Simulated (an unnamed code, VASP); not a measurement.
## MgO: VASP beside the unnamed code

```
Mg O
1.0
    -3.45178    0.00000    0.00000
    -1.72589   -2.98933    0.00000
    -3.06825   -1.99289   12.41895
Mg O
6 6
Direct
  0.62036 0.61110 0.08335
  0.43518 0.38888 0.41668
  0.24999 0.16666 0.75002
  0.82406 0.72221 0.91668
  0.19444 0.16666 0.25002
  0.00925 0.94443 0.58335
  0.15740 0.05554 0.91668
  0.52777 0.49999 0.25002
  0.34258 0.27777 0.58335
  0.28703 0.27777 0.08335
  0.10184 0.05554 0.41668
  0.91666 0.83332 0.75002
```

Alike in both runs: task single point; functional LDA; k mesh 8 × 8 × 2; occupations gaussian, width 0.05 eV; no spin polarisation.

|  | VASP | unnamed code |
| --- | --- | --- |
| version | VASP 6.6.1 | unnamed code |
| potentials or method | VASP PAW LDA potentials, release 64 (Mg, O), cutoff 520 eV | scalar-relativistic, plane waves, PAW |
| valence electrons in the cell | 48 | 96 |

|  | VASP | unnamed code | unnamed code less VASP |
| --- | --- | --- | --- |
| gap on the k mesh at the Fermi level (eV) | 2.97 | 2.99 | +0.018 |
| least direct gap on the mesh (eV) | 2.97 | 2.99 | +0.018 |
| pressure (GPa) | -1.1 | 0.6 | +1.67 |
| traceless stress, the component that is largest in VASP (GPa) | 11.11 | 10.85 | -0.259 |
| rms of the force components (eV/Å) | 1.080 | 1.046 | -0.0340 |

LDA's correlation is that of Perdew and Zunger in VASP and of Perdew and Wang (1992) in the unnamed code. Atom by atom the forces differ by 0.035 eV/Å (rms over components). VASP's potentials hold 48 valence electrons a cell and the unnamed code's 96, so a difference there can come from the potentials and not from the codes.

Run times:

|  | VASP | unnamed code |
| --- | --- | --- |
| wall time | not given | 34 s |
| run on | 1 core | 2 threads |
| processor | Intel Xeon 6975P-C (Granite Rapids) | Intel Xeon at 2.5 GHz (Skylake/Cascade Lake) |
| launch command | `mpirun -np 1 vasp_std > vasp.out` | `dft run input.yaml --threads 2 --pin off --max-ram 4096MiB --backend cpu --events-out ev --progress --plain --runs-dir out` |

Each run was timed once on a host shared with other jobs, which can slow it. A time includes anything else that the run computed. The unnamed code was a development build.
